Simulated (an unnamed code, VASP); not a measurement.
# P: VASP beside the unnamed code

INCAR

```
SYSTEM = P
  ALGO = Normal
  EDIFF = 1E-7
  EDIFFG = -0.04
  ENCUT = 500
  GGA = PE
  GGA_COMPAT = .FALSE.
  IBRION = 2
  ISIF = 3
  ISMEAR = 0
  LASPH = .TRUE.
  LCHARG = .FALSE.
  LREAL = .FALSE.
  LWAVE = .FALSE.
  NELM = 120
  NELMIN = 4
  NSW = 90
  PREC = Accurate
  SIGMA = 0.1
```

File KPOINTS:

```
k-points
0
G
  6 6 4
  0 0 0
```

The input POSCAR:

```
P
1.0
    3.4251782700      0.0000000000      0.0000000000
   -1.7125891300      2.9662913900      0.0000000000
    0.0000000000      0.0000000000      3.8496423400
P
3
Direct
    0.0000000000      0.5000000000      0.6666666700
    0.5000000000      0.5000000000      0.3333333300
    0.5000000000      0.0000000000      0.0000000000
```

Input for the unnamed code:

```yaml
crystal:
  lattice:
    - [3.42517827, 0.0, 0.0]
    - [-1.71258913, 2.96629139, 0.0]
    - [0.0, 0.0, 3.84964234]
  atoms:
    - { symbol: P, position: [0.0, 0.5, 0.66666667] }
    - { symbol: P, position: [0.5, 0.5, 0.33333333] }
    - { symbol: P, position: [0.5, 0.0, 0.0] }
basis:
  ecutwfc: 420
kpoints:
  mp_grid: { grid: [6, 6, 4] }
hamiltonian:
  xc: pbe
scf:
  occupations: { method: gaussian, width: 0.1 }
  lower_state_search: "off"
output:
  forces: true
  stress: true
  eigenvalues: true
relax:
  adjacent_minimum: "off"
  f_tol: 0.04
  max_steps: 70
  cell: { stress_tol: 0.4 }
```

Alike in both runs: task relaxation of cell and atoms; functional PBE; k mesh 6 × 6 × 4; occupations gaussian, width 0.1 eV; no spin polarisation.

|  | VASP | unnamed code |
| --- | --- | --- |
| version | VASP 6.6.1 | unnamed code |
| potentials or method | VASP PAW PBE potentials, release 64 (P), cutoff 500 eV | scalar-relativistic, plane waves, PAW |
| valence electrons in the cell | 15 | 15 |

```csv
,VASP,unnamed code,unnamed code less VASP
"gap on the k mesh at the Fermi level, each at its own relaxed structure (eV)",none,none,-
relaxed volume (Å³/atom),15.85,15.86,+0.015
relaxed cell length with the largest relative difference (Å),4.910,4.912,+0.0023
```

A gap of «none» marks a metal or a gap that the smearing closes.

The k mesh is coarse, so the values compare programs but aren't converged. Noted on VASP's run: the volume moved by over 15 %.

Cost of the runs:

|  | VASP | unnamed code |
| --- | --- | --- |
| wall time | not given | 16 s |
| run on | 1 core | 1 thread |
| processor | Intel Xeon 8259CL | Arm Neoverse V1 |
| launch command | `mpirun -np 1 vasp_std > vasp.out` | `dft run input.yaml --threads 1 --pin off --max-ram 2560MiB --backend cpu --events-out ev --progress --plain --runs-dir out` |

Each time is that of a single run on a shared host, so it is rough. The unnamed code's time covers its whole relaxation, of 12 steps. The unnamed code was a development build. These times show the scale of the cost.
